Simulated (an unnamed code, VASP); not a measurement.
One calculation of GaSe, two programs

```
CELL_PARAMETERS angstrom
3.74200 0.00000 0.00000
-1.87100 3.24067 0.00000
0.00000 0.00000 15.91900
ATOMIC_POSITIONS crystal
Ga 0.33333 0.66667 0.17700
Ga 0.66667 0.33333 0.67700
Ga 0.33333 0.66667 0.32300
Ga 0.66667 0.33333 0.82300
Se 0.33333 0.66667 0.60000
Se 0.66667 0.33333 0.10000
Se 0.33333 0.66667 0.90000
Se 0.66667 0.33333 0.40000
```

Alike in both runs: task relaxation of cell and atoms; functional PBE; dispersion D3(BJ); k mesh 6 × 6 × 2; no spin polarisation.

```csv
,VASP,unnamed code
version,VASP 6.6.1,unnamed code
potentials or method,"VASP PAW PBE potentials, release 64 (Ga_d, Se), cutoff 500 eV","plane waves, PAW"
occupations,"gaussian, width 0.01 eV",fixed
valence electrons in the cell,76,116
```

|  | VASP | unnamed code | unnamed code less VASP |
| --- | --- | --- | --- |
| relaxed volume (Å³/atom) | 24.61 | 24.56 | -0.042 |
| relaxed length of the cell vector where the two differ most in proportion (Å) | 3.775 | 3.772 | -0.0029 |

VASP's potentials hold 76 valence electrons a cell and the unnamed code's 116, so a difference there can come from the potentials and not from the codes.
